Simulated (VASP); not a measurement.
# HgTe (Coloradoite) in VASP: settings compared

HgTe (Coloradoite) is run at these levels: PBE+D3(BJ), revPBE+D4, PBE, LDA; tasks: relaxation of cell and atoms, single point.

All numbers are computed with VASP 6.6.1; they aren't measurements. Logs are shortened: lines on timing, memory, paths and dates and some standing lists are left out, and cuts for length are marked.

### Step 1. The cell of the first run

The structure is cubic, space group F-43m (No. 216). The conventional cell has a = 6.429 Å, b = 6.429 Å, c = 6.429 Å, α = 90.00°, β = 90.00°, γ = 90.00°. Hg (site symmetry -43m) has 4 Te at 2.78 Å within 3.7 Å. Te (site symmetry -43m) has 4 Hg at 2.78 Å within 3.7 Å.

### Step 2. Relaxation of cell and atoms, PBE+D3(BJ)

Contents of INCAR:

```
PREC = Accurate
ENCUT = 600
EDIFF = 1E-7
ISMEAR = -1
SIGMA = 0.05
LREAL = F
LASPH = T
NELM = 60
ALGO = Normal
ISIF = 3
LWAVE = F
LCHARG = F
GGA = PE
IVDW = 12
IBRION = 2
NSW = 80
EDIFFG = -0.02
```

Contents of KPOINTS:

```
regular mesh
0
Gamma
  7 7 7
```

Contents of POSCAR:

```
HgTe
1.0
    0.0000000000      3.2145000000      3.2145000000
    3.2145000000      0.0000000000      3.2145000000
    3.2145000000      3.2145000000      0.0000000000
Hg Te
1 1
Direct
    0.0000000000      0.0000000000      0.0000000000
    0.7500000000      0.7500000000      0.7500000000
```

Potentials or basis: VASP PAW PBE potentials, release 64 (Hg, Te).

The run is started by

```
> cat potpaw_PBE.64/Hg/POTCAR potpaw_PBE.64/Te/POTCAR > POTCAR
> mpirun -np 1 vasp_std > vasp.out
```

OUTCAR:

```text
PREC = Accurate
   ENCUT = 600
   EDIFF = 1E-7
   ISMEAR = -1
   LREAL = F
   LASPH = T
   NELM = 60
   ISIF = 3
   GGA = PE
   IVDW = 12
   IBRION = 2
   NSW = 80
   EDIFFG = -0.02
 IVDW          = 12

 ion  position               nearest neighbor table
   1  0.000  0.000  0.000-   2 2.78   2 2.78   2 2.78   2 2.78
   2  0.750  0.750  0.750-   1 2.78   1 2.78   1 2.78   1 2.78

  LATTYP: Found a face centered cubic cell.
 ALAT       =     6.4290000000

  Lattice vectors:

 A1 = (   0.0000000000,   3.2145000000,   3.2145000000)
 A2 = (   3.2145000000,   0.0000000000,   3.2145000000)
 A3 = (   3.2145000000,   3.2145000000,   0.0000000000)

Analysis of symmetry for initial positions (statically):
=====================================================================
 Subroutine PRICEL returns:
 Original cell was already a primitive cell.

 Routine SETGRP: Setting up the symmetry group for a
 face centered cubic supercell.

 Subroutine GETGRP returns: Found 24 space group operations
 (whereof 24 operations were pure point group operations)
 out of a pool of 48 trial point group operations.

The static configuration has the point symmetry T_d .

Analysis of symmetry for dynamics (positions and initial velocities):
=====================================================================
 Subroutine PRICEL returns:
 Original cell was already a primitive cell.

 Routine SETGRP: Setting up the symmetry group for a
 face centered cubic supercell.

 Subroutine GETGRP returns: Found 24 space group operations
 (whereof 24 operations were pure point group operations)
 out of a pool of 48 trial point group operations.

The dynamic configuration has the point symmetry T_d .

 Subroutine INISYM returns: Found 24 space group operations
 (whereof 24 operations are pure point group operations),
 and found     1 'primitive' translations

----------------------------------------------------------------------------------------

                                     Primitive cell

  volume of cell :      66.4309

  direct lattice vectors                    reciprocal lattice vectors
     0.000000000  3.214500000  3.214500000    -0.155545186  0.155545186  0.155545186
     3.214500000  0.000000000  3.214500000     0.155545186 -0.155545186  0.155545186
     3.214500000  3.214500000  0.000000000     0.155545186  0.155545186 -0.155545186

  length of vectors
     4.545989496  4.545989496  4.545989496     0.269412165  0.269412165  0.269412165

  position of ions in fractional coordinates (direct lattice)
     0.000000000  0.000000000  0.000000000
     0.750000000  0.750000000  0.750000000

  ion indices of the primitive-cell ions
   primitive index   ion index
                 1           1
                 2           2

----------------------------------------------------------------------------------------

 KPOINTS: regular mesh

Automatic generation of k-mesh.
 Grid dimensions read from file:
 generate k-points for:    7    7    7

 Generating k-lattice:

  Cartesian coordinates                     Fractional coordinates (reciprocal lattice)
    -0.022220741  0.022220741  0.022220741     0.142857143  0.000000000  0.000000000
     0.022220741 -0.022220741  0.022220741     0.000000000  0.142857143  0.000000000
     0.022220741  0.022220741 -0.022220741     0.000000000  0.000000000  0.142857143

  Length of vectors
     0.038487452  0.038487452  0.038487452

  Shift w.r.t. Gamma in fractional coordinates (k-lattice)
     0.000000000  0.000000000  0.000000000

 Subroutine IBZKPT returns following result:
 ===========================================

 Found     20 irreducible k-points:

 Following reciprocal coordinates:
            Coordinates               Weight
  0.000000  0.000000  0.000000      1.000000
  0.142857  0.000000  0.000000      8.000000
  0.285714  0.000000  0.000000      8.000000
  0.428571  0.000000  0.000000      8.000000
  0.142857  0.142857  0.000000      6.000000
  0.285714  0.142857  0.000000     24.000000
[... 12 lines left out ...]
 -0.428571  0.428571  0.142857     24.000000
 -0.285714  0.428571  0.142857     24.000000
   k-points           NKPTS =     20   k-points in BZ     NKDIM =     20   number of bands    NBANDS=     13
   number of dos      NEDOS =    301   number of ions     NIONS =      2
   total plane-waves  NPLWV =  46656
   dimension x,y,z NGX =    36 NGY =   36 NGZ =   36
   dimension x,y,z NGXF=    72 NGYF=   72 NGZF=   72
   ions per type =               1   1
   NGX,Y,Z   is equivalent  to a cutoff of  13.17, 13.17, 13.17 a.u.
   NGXF,Y,Z  is equivalent  to a cutoff of  26.33, 26.33, 26.33 a.u.
 SYSTEM =  unknown system
   PREC   = accura    normal or accurate (medium, high low for compatibility)
   ISTART =      0    job   : 0-new  1-cont  2-samecut
   ICHARG =      2    charge: 1-file 2-atom 10-const
   ISPIN  =      1    spin polarized calculation?
   LNONCOLLINEAR =      F non collinear calculations
   LSORBIT =      F    spin-orbit coupling
   LASPH  =      T    aspherical Exc in radial PAW
   ENCUT  =  600.0 eV  44.10 Ry    6.64 a.u.   9.08  9.08  9.08*2*pi/ulx,y,z
   NELM   =     60;   NELMIN=  2; NELMDL= -5     # of ELM steps
   EDIFF  = 0.1E-06   stopping-criterion for ELM
   LREAL  =      F    real-space projection
   EDIFFG = -.2E-01   stopping-criterion for IOM
   NSW    =     80    number of steps for IOM
   IBRION =      2    ionic relax: 0-MD 1-quasi-New 2-CG
   NFREE  =      1    steps in history (QN), initial steepest desc. (CG)
   ISIF   =      3    stress and relaxation
   ISYM   =      2    0-nonsym 1-usesym 2-fastsym
   POTIM  = 0.5000    time-step for ionic-motion
   TEBEG  =    0.0;   TEEND  =   0.0 temperature during run
   PSTRESS=    0.0 pullay stress
   NELECT =      18.0000    total number of electrons
   NUPDOWN=      -1.0000    fix difference up-down
   EMIN   =  10.00;   EMAX   =-10.00  energy-range for DOS
   EFERMI =   0.00;   METHOD = LEGACY
   ISMEAR =    -1;   SIGMA  =   0.05  broadening in eV -4-tet -1-fermi 0-gaus
   EFERMI_NEDOS =   21; number of points for ismear=-14 and -15
   IALGO  =     38    algorithm
   IMIX   =      4    mixing-type and parameters
     AMIX     =   0.40;   BMIX     =  1.00
     AMIX_MAG =   1.60;   BMIX_MAG =  1.00
  volume/ion in A,a.u.               =      33.22       224.15
  Fermi-wavevector in a.u.,A,eV,Ry     =   1.059357  2.001894 15.268958  1.122237
  Thomas-Fermi vector in A             =   2.194699
   LORBIT       =      0    0 simple, 1 ext, 2 COOP (PROOUT), +10 PAW based schemes
   GGA     = PE    functional components
   LHFCALC =     F    Hartree Fock is set to
   AEXX    =    0.0000 exact exchange contribution
   IVDW    =    12    specifies the selected vdW correction
   LEPSILON=     F    determine dielectric tensor
   LRPA    =     F    only Hartree local field effects (RPA)
 conjugate gradient relaxation of ions
 non-spin polarized calculation
  energy-cutoff  :      600.00
  volume of cell :       66.43
 maximum number of plane-waves:      2239
   NGX = 19   NGY = 19   NGZ = 19

--------------------------------------- Ionic step        1  -------------------------------------------

 number of electron      18.0000000 magnetization

 Free energy of the ion-electron system (eV)
  ---------------------------------------------------
  ext. energy  EPLUGINS =         0.00000000
  ---------------------------------------------------
  free energy    TOTEN  =        -3.55183475 eV

  energy without entropy =       -3.55114795  energy(sigma->0) =       -3.55149135

------------------------ aborting loop because EDIFF is reached ----------------------------------------

 Edisp (eV)   -0.73415

 E8    (eV) :    -0.3337

  FORCE on cell =-STRESS in cart. coord.  units (eV):
  Direction    XX          YY          ZZ          XY          YZ          ZX
  --------------------------------------------------------------------------------------
  -------------------------------------------------------------------------------------
  Total       1.08428     1.08428     1.08428    -0.00000     0.00000    -0.00000
  in kB      26.15055    26.15055    26.15055    -0.00000     0.00000    -0.00000
  external pressure =       26.15 kB  Pullay stress =        0.00 kB

 VOLUME and BASIS-vectors are now :
 -----------------------------------------------------------------------------
  energy-cutoff  :      600.00
  volume of cell :       66.43
      direct lattice vectors                 reciprocal lattice vectors
     0.000000000  3.214500000  3.214500000    -0.155545186  0.155545186  0.155545186
     3.214500000  0.000000000  3.214500000     0.155545186 -0.155545186  0.155545186
     3.214500000  3.214500000  0.000000000     0.155545186  0.155545186 -0.155545186

 POSITION                                       TOTAL-FORCE (eV/Angst)
 -----------------------------------------------------------------------------------
      0.00000      0.00000      0.00000        -0.000000      0.000000      0.000000
      4.82175      4.82175      4.82175         0.000000     -0.000000     -0.000000
 -----------------------------------------------------------------------------------
    total drift:                                0.000000      0.000000      0.000000
[... 25 lines left out ...]
 VOLUME and BASIS-vectors are now :
 -----------------------------------------------------------------------------
  energy-cutoff  :      600.00
  volume of cell :       71.78
      direct lattice vectors                 reciprocal lattice vectors
    -0.000000000  3.298572722  3.298572722    -0.151580711  0.151580711  0.151580711
     3.298572722  0.000000000  3.298572722     0.151580711 -0.151580711  0.151580711
     3.298572722  3.298572722 -0.000000000     0.151580711  0.151580711 -0.151580711

 POSITION                                       TOTAL-FORCE (eV/Angst)
 -----------------------------------------------------------------------------------
      3.29857      3.29857     -0.00000        -0.000000     -0.000000     -0.000000
      4.94786      4.94786      4.94786         0.000000      0.000000      0.000000
 -----------------------------------------------------------------------------------
    total drift:                                0.000000      0.000000      0.000000

  FREE ENERGIE OF THE ION-ELECTRON SYSTEM (eV)
  ---------------------------------------------------
  free  energy   TOTEN  =        -4.3119052505 eV

  energy  without entropy=       -4.3111259102  energy(sigma->0) =       -4.31151558

--------------------------------------- Ionic step        3  -------------------------------------------

 number of electron      18.0000002 magnetization

 Free energy of the ion-electron system (eV)
  ---------------------------------------------------
  ext. energy  EPLUGINS =         0.00000000
  ---------------------------------------------------
  free energy    TOTEN  =        -3.62826080 eV

  energy without entropy =       -3.62750882  energy(sigma->0) =       -3.62788481

 E-fermi :   2.7276     XC(G=0):  -8.5601

 val. band max:        2.6832624997   @ k =   0.0000   0.0000   0.0000
 cond. band min:       3.3718075247   @ k =   0.1429   0.0000   0.0000
 fundamental gap:      0.6885450250
 Fermi energy:         2.7276212064

 k-point     1 :       0.0000    0.0000    0.0000
  band No.  band energies     occupation
      1      -9.0231      2.00000
      2      -4.4464      2.00000
      3      -4.4464      2.00000
      4      -4.4464      2.00000
      5      -3.9643      2.00000
      6      -3.9643      2.00000
      7       1.8613      2.00000
      8       2.6833      1.41661
      9       2.6833      1.41661
     10       2.6833      1.41661
     11       6.9826      0.00000
     12       6.9826      0.00000
     13       6.9826      0.00000

 k-point     2 :       0.1429    0.0000    0.0000
  band No.  band energies     occupation
      1      -8.9317      2.00000
      2      -4.4214      2.00000
      3      -4.4214      2.00000
      4      -4.4063      2.00000
      5      -3.9664      2.00000
      6      -3.9664      2.00000
      7       0.6316      2.00000
      8       2.4803      1.98587
      9       2.4803      1.98587
     10       3.3718      0.00001
     11       6.9249      0.00000
     12       7.2567      0.00000
     13       7.2567      0.00000
[... 303 lines left out ...]
 VOLUME and BASIS-vectors are now :
 -----------------------------------------------------------------------------
  energy-cutoff  :      600.00
  volume of cell :       70.28
      direct lattice vectors                 reciprocal lattice vectors
    -0.000000000  3.275440083  3.275440083    -0.152651243  0.152651243  0.152651243
     3.275440083  0.000000000  3.275440083     0.152651243 -0.152651243  0.152651243
     3.275440083  3.275440083 -0.000000000     0.152651243  0.152651243 -0.152651243

 POSITION                                       TOTAL-FORCE (eV/Angst)
 -----------------------------------------------------------------------------------
      0.00000      0.00000      0.00000         0.000000      0.000000      0.000000
      4.91316      4.91316      4.91316        -0.000000     -0.000000     -0.000000
 -----------------------------------------------------------------------------------
    total drift:                                0.000000      0.000000      0.000000

  FREE ENERGIE OF THE ION-ELECTRON SYSTEM (eV)
  ---------------------------------------------------
  free  energy   TOTEN  =        -4.3156819282 eV

  energy  without entropy=       -4.3149299430  energy(sigma->0) =       -4.31530594

 reached required accuracy - stopping structural energy minimisation
```

Wall time 54 s (1 thread of Intel Xeon Platinum 8259CL at 2.50GHz (Skylake/Cascade Lake), shared host); peak memory 0.23 GiB.

Results:

* Free energy: -4.3157 eV
* Relaxed volume: 35.14 Å³/atom
* Relaxed cell: a = 4.632 Å, b = 4.632 Å, c = 4.632 Å, α = 60.00°, β = 60.00°, γ = 60.00°
* Space group after relaxing (to 0.05 Å): F-43m (No. 216)
* Energy gained by relaxing: 14.8 meV/atom
* Ionic steps: 3
* Pressure after relaxing: 0.0 GPa
* Band gap on the k mesh: zero (filled and empty bands touch)
* Dispersion energy per atom: -0.344 eV

The path:
| step | energy change (eV) | largest force (eV/Å) | pressure (GPa) | volume (Å³) |
| --- | --- | --- | --- | --- |
| 1 | 0.0000 | 0.0000 | 2.62 | 66.43 |
| 2 | -0.0259 | 0.0000 | -0.79 | 71.78 |
| 3 | -0.0297 | 0.0000 | 0.01 | 70.28 |

Final structure:
```yaml
crystal:
  lattice:
    - [0.00000, 3.27544, 3.27544]
    - [3.27544, 0.00000, 3.27544]
    - [3.27544, 3.27544, 0.00000]
  atoms:
    - { symbol: Hg, position: [0.00000, 0.00000, 0.00000] }
    - { symbol: Te, position: [0.75000, 0.75000, 0.75000] }
```

Caveat: spin-orbit coupling is left out, which moves the levels of the heavy elements; pairwise dispersion overbinds metals, which lowers pressure and volume.

(Continued in part 2 of 2.)
